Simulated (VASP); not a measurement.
# SrO (Fm-3m) in VASP: single point with LDA

Aim: the single point of SrO with LDA.

All numbers are computed with VASP 6.6.1; they aren't measurements. Logs are shortened: lines on timing, memory, paths and dates and some standing lists are left out, and cuts for length are marked.

## (1) The cell of the first run

The structure is cubic, space group Fm-3m (No. 225). Conventional cell: a = 5.064 Å, b = 5.064 Å, c = 5.064 Å, α = 90.00°, β = 90.00°, γ = 90.00°. Sr (site symmetry m-3m) has 6 O at 2.53 Å within 3.3 Å. Within 3.3 Å of O (site symmetry m-3m) lie 6 Sr at 2.53 Å.

## (2) Single point, LDA

Contents of INCAR:

```
  PREC = Accurate
  ENCUT = 600
  EDIFF = 1E-6
  ISMEAR = 0
  SIGMA = 0.02
  LREAL = False
  LASPH = True
  NELM = 120
  ALGO = Normal
  ISIF = 2
  LWAVE = False
  LCHARG = False
  GGA = CA
  NBANDS = 15
  GGA_COMPAT = False
```

Contents of KPOINTS:

```
Automatic mesh
0
Gamma
  8 8 8
```

Contents of POSCAR:

```
SrO
1.0
    0.0000000000      2.5321730532      2.5321730532
    2.5321730532      0.0000000000      2.5321730532
    2.5321730532      2.5321730532      0.0000000000
Sr O
1 1
Direct
    0.5000000000      0.5000000000      0.5000000000
    0.0000000000      0.0000000000      0.0000000000
```

Potentials or basis: VASP PAW LDA potentials, release 64 (Sr_sv, O).

On the command line:

```
$ cat potpaw_LDA.64/Sr_sv/POTCAR potpaw_LDA.64/O/POTCAR > POTCAR
$ mpirun -np 1 vasp_std > vasp.out
```

OUTCAR:

```text
PREC = Accurate
   ENCUT = 600
   EDIFF = 1E-6
   ISMEAR = 0
   LREAL = False
   LASPH = True
   NELM = 120
   ISIF = 2
   GGA = CA

 ion  position               nearest neighbor table
   1  0.500  0.500  0.500-   2 2.53   2 2.53   2 2.53   2 2.53   2 2.53   2 2.53
   2  0.000  0.000  0.000-   1 2.53   1 2.53   1 2.53   1 2.53   1 2.53   1 2.53

  LATTYP: Found a face centered cubic cell.
 ALAT       =     5.0643461064

  Lattice vectors:

 A1 = (   0.0000000000,   2.5321730532,   2.5321730532)
 A2 = (   2.5321730532,   0.0000000000,   2.5321730532)
 A3 = (   2.5321730532,   2.5321730532,   0.0000000000)

Analysis of symmetry for initial positions (statically):
=====================================================================
 Subroutine PRICEL returns:
 Original cell was already a primitive cell.

 Routine SETGRP: Setting up the symmetry group for a
 face centered cubic supercell.

 Subroutine GETGRP returns: Found 48 space group operations
 (whereof 48 operations were pure point group operations)
 out of a pool of 48 trial point group operations.

The static configuration has the point symmetry O_h .

Analysis of symmetry for dynamics (positions and initial velocities):
=====================================================================
 Subroutine PRICEL returns:
 Original cell was already a primitive cell.

 Routine SETGRP: Setting up the symmetry group for a
 face centered cubic supercell.

 Subroutine GETGRP returns: Found 48 space group operations
 (whereof 48 operations were pure point group operations)
 out of a pool of 48 trial point group operations.

The dynamic configuration has the point symmetry O_h .

 Subroutine INISYM returns: Found 48 space group operations
 (whereof 48 operations are pure point group operations),
 and found     1 'primitive' translations

----------------------------------------------------------------------------------------

                                     Primitive cell

  volume of cell :      32.4721

  direct lattice vectors                    reciprocal lattice vectors
     0.000000000  2.532173053  2.532173053    -0.197458858  0.197458858  0.197458858
     2.532173053  0.000000000  2.532173053     0.197458858 -0.197458858  0.197458858
     2.532173053  2.532173053  0.000000000     0.197458858  0.197458858 -0.197458858

  length of vectors
     3.581033474  3.581033474  3.581033474     0.342008775  0.342008775  0.342008775

  position of ions in fractional coordinates (direct lattice)
     0.500000000  0.500000000  0.500000000
     0.000000000  0.000000000  0.000000000

  ion indices of the primitive-cell ions
   primitive index   ion index
                 1           1
                 2           2

----------------------------------------------------------------------------------------

 KPOINTS: Automatic mesh

Automatic generation of k-mesh.
 Grid dimensions read from file:
 generate k-points for:    8    8    8

 Generating k-lattice:

  Cartesian coordinates                     Fractional coordinates (reciprocal lattice)
    -0.024682357  0.024682357  0.024682357     0.125000000  0.000000000  0.000000000
     0.024682357 -0.024682357  0.024682357     0.000000000  0.125000000  0.000000000
     0.024682357  0.024682357 -0.024682357     0.000000000  0.000000000  0.125000000

  Length of vectors
     0.042751097  0.042751097  0.042751097

  Shift w.r.t. Gamma in fractional coordinates (k-lattice)
     0.000000000  0.000000000  0.000000000

 Subroutine IBZKPT returns following result:
 ===========================================

 Found     29 irreducible k-points:

 Following reciprocal coordinates:
            Coordinates               Weight
  0.000000  0.000000  0.000000      1.000000
  0.125000  0.000000  0.000000      8.000000
  0.250000  0.000000  0.000000      8.000000
  0.375000  0.000000  0.000000      8.000000
  0.500000  0.000000  0.000000      4.000000
  0.125000  0.125000  0.000000      6.000000
[... 16 lines left out ...]
  0.500000  0.250000  0.125000     48.000000
 -0.375000  0.250000  0.125000     24.000000
 [... further k-points ...]
   k-points           NKPTS =     29   k-points in BZ     NKDIM =     29   number of bands    NBANDS=     15
   number of dos      NEDOS =    301   number of ions     NIONS =      2
   total plane-waves  NPLWV =  27000
   dimension x,y,z NGX =    30 NGY =   30 NGZ =   30
   dimension x,y,z NGXF=    60 NGYF=   60 NGZF=   60
   ions per type =               1   1
   NGX,Y,Z   is equivalent  to a cutoff of  13.93, 13.93, 13.93 a.u.
   NGXF,Y,Z  is equivalent  to a cutoff of  27.85, 27.85, 27.85 a.u.
 SYSTEM =  unknown system
   PREC   = accura    normal or accurate (medium, high low for compatibility)
   ISTART =      0    job   : 0-new  1-cont  2-samecut
   ICHARG =      2    charge: 1-file 2-atom 10-const
   ISPIN  =      1    spin polarized calculation?
   LNONCOLLINEAR =      F non collinear calculations
   LSORBIT =      F    spin-orbit coupling
   LASPH  =      T    aspherical Exc in radial PAW
   ENCUT  =  600.0 eV  44.10 Ry    6.64 a.u.   7.15  7.15  7.15*2*pi/ulx,y,z
   NELM   =    120;   NELMIN=  2; NELMDL= -5     # of ELM steps
   EDIFF  = 0.1E-05   stopping-criterion for ELM
   LREAL  =      F    real-space projection
   EDIFFG = 0.1E-04   stopping-criterion for IOM
   NSW    =      0    number of steps for IOM
   IBRION =     -1    ionic relax: 0-MD 1-quasi-New 2-CG
   NFREE  =      0    steps in history (QN), initial steepest desc. (CG)
   ISIF   =      2    stress and relaxation
   ISYM   =      2    0-nonsym 1-usesym 2-fastsym
   POTIM  = 0.5000    time-step for ionic-motion
   TEBEG  =    0.0;   TEEND  =   0.0 temperature during run
   PSTRESS=    0.0 pullay stress
   NELECT =      16.0000    total number of electrons
   NUPDOWN=      -1.0000    fix difference up-down
   EMIN   =  10.00;   EMAX   =-10.00  energy-range for DOS
   EFERMI =   0.00;   METHOD = LEGACY
   ISMEAR =     0;   SIGMA  =   0.02  broadening in eV -4-tet -1-fermi 0-gaus
   EFERMI_NEDOS =   21; number of points for ismear=-14 and -15
   IALGO  =     38    algorithm
   IMIX   =      4    mixing-type and parameters
     AMIX     =   0.40;   BMIX     =  1.00
     AMIX_MAG =   1.60;   BMIX_MAG =  1.00
  volume/ion in A,a.u.               =      16.24       109.57
  Fermi-wavevector in a.u.,A,eV,Ry     =   1.293038  2.443488 22.748240  1.671948
  Thomas-Fermi vector in A             =   2.424709
   LORBIT       =      0    0 simple, 1 ext, 2 COOP (PROOUT), +10 PAW based schemes
   GGA     = CA    functional components
   LHFCALC =     F    Hartree Fock is set to
   AEXX    =    0.0000 exact exchange contribution
   IVDW    =     0    specifies the selected vdW correction
   LEPSILON=     F    determine dielectric tensor
   LRPA    =     F    only Hartree local field effects (RPA)
 non-spin polarized calculation
 Gauss-broadening in eV      SIGMA  =   0.02
  energy-cutoff  :      600.00
  volume of cell :       32.47
 maximum number of plane-waves:      1106
 NGX is ok and might be reduce to    30

 number of electron      15.9999999 magnetization

 Free energy of the ion-electron system (eV)
  ---------------------------------------------------
  ext. energy  EPLUGINS =         0.00000000
  ---------------------------------------------------
  free energy    TOTEN  =       -13.38876008 eV

  energy without entropy =      -13.38876008  energy(sigma->0) =      -13.38876008

 E-fermi :   1.7622     XC(G=0): -10.7434

 val. band max:        1.5702467995   @ k =   0.0000   0.0000   0.0000
 cond. band min:       4.6313687877   @ k =   0.5000   0.5000   0.0000
 fundamental gap:      3.0611219882
 Fermi energy:         1.7621906676

 k-point     1 :       0.0000    0.0000    0.0000
  band No.  band energies     occupation
      1     -30.3651      2.00000
      2     -13.2480      2.00000
      3     -12.0377      2.00000
      4     -12.0377      2.00000
      5     -12.0377      2.00000
      6       1.5702      2.00000
      7       1.5702      2.00000
      8       1.5702      2.00000
      9       5.7030      0.00000
     10       7.7690      0.00000
     11       7.7690      0.00000
     12       7.7690      0.00000
     13      10.1005      0.00000
     14      10.1005      0.00000
     15      14.2196      0.00000

 k-point     2 :       0.1250    0.0000    0.0000
  band No.  band energies     occupation
      1     -30.3397      2.00000
      2     -13.6602      2.00000
      3     -12.0519      2.00000
      4     -12.0519      2.00000
      5     -11.6845      2.00000
      6       1.0854      2.00000
      7       1.3504      2.00000
      8       1.3504      2.00000
      9       6.4284      0.00000
     10       7.6069      0.00000
     11       8.0963      0.00000
     12       8.0963      0.00000
     13      10.5465      0.00000
     14      10.5465      0.00000
     15      15.2924      0.00000

 k-point     3 :       0.2500    0.0000    0.0000
  band No.  band energies     occupation
      1     -30.2775      2.00000
      2     -14.3066      2.00000
      3     -12.0855      2.00000
      4     -12.0855      2.00000
      5     -11.1809      2.00000
      6       0.1992      2.00000
      7       0.8799      2.00000
      8       0.8799      2.00000
      9       7.5697      0.00000
     10       7.9948      0.00000
     11       8.9886      0.00000
     12       8.9886      0.00000
     13      11.6540      0.00000
     14      11.6540      0.00000
     15      17.4932      0.00000
[... 343 lines left out ...]
 k-point    23 :       0.5000    0.2500    0.1250
  band No.  band energies     occupation
      1     -30.1819      2.00000
      2     -14.5350      2.00000
      3     -12.4821      2.00000
      4     -12.2481      2.00000
      5     -11.1579      2.00000
      6      -0.0627      2.00000
      7       0.5571      2.00000
      8       1.0411      2.00000
      9       7.0954      0.00000
     10       8.9083      0.00000
     11      10.7620      0.00000
     12      10.8539      0.00000
     13      13.0343      0.00000
     14      14.0109      0.00000
     15      16.2030      0.00000

 k-point    24 :      -0.3750    0.2500    0.1250
  band No.  band energies     occupation
      1     -30.1609      2.00000
      2     -14.6135      2.00000
      3     -12.5095      2.00000
      4     -12.3150      2.00000
      5     -11.1267      2.00000
      6      -0.1089      2.00000
      7       0.6494      2.00000
      8       0.7526      2.00000
      9       7.9851      0.00000
     10       8.3532      0.00000
     11      11.2274      0.00000
     12      11.3190      0.00000
     13      13.6101      0.00000
     14      14.9105      0.00000
     15      15.2707      0.00000

 [... further k-points ...]

------------------------ aborting loop because EDIFF is reached ----------------------------------------

  FORCE on cell =-STRESS in cart. coord.  units (eV):
  Direction    XX          YY          ZZ          XY          YZ          ZX
  --------------------------------------------------------------------------------------
  -------------------------------------------------------------------------------------
  Total        0.1473030      0.1473030      0.1473030     -0.0000000      0.0000000     -0.0000000
  in kB        7.2679538      7.2679538      7.2679538     -0.0000000      0.0000000     -0.0000000
  external PRESSURE =       7.2679538 kB  Pullay stress =       0.0000000 kB

 VOLUME and BASIS-vectors are now :
 -----------------------------------------------------------------------------
  energy-cutoff  :      600.00
  volume of cell :       32.47
      direct lattice vectors                 reciprocal lattice vectors
     0.000000000  2.532173053  2.532173053    -0.197458858  0.197458858  0.197458858
     2.532173053  0.000000000  2.532173053     0.197458858 -0.197458858  0.197458858
     2.532173053  2.532173053  0.000000000     0.197458858  0.197458858 -0.197458858

 POSITION                                       TOTAL-FORCE (eV/Angst)
 -----------------------------------------------------------------------------------
      2.53217      2.53217      2.53217        -0.000000     -0.000000     -0.000000
      0.00000      0.00000      0.00000         0.000000      0.000000      0.000000
 -----------------------------------------------------------------------------------
    total drift:                               -0.000000      0.000000      0.000000

  FREE ENERGIE OF THE ION-ELECTRON SYSTEM (eV)
  ---------------------------------------------------
  free  energy   TOTEN  =       -13.3887600764 eV

  energy  without entropy=      -13.3887600764  energy(sigma->0) =      -13.38876008
```

Wall time 16 s (1 thread of Intel Xeon 8481C, shared host); peak memory 0.16 GiB.

Results:

| Item | Value |
| --- | --- |
| Free energy | -13.3888 eV |
| Pressure | 0.7 GPa |
| Band gap on the k mesh | 3.06 eV (least direct gap 3.11 eV) |

A k mesh can miss the band edges.
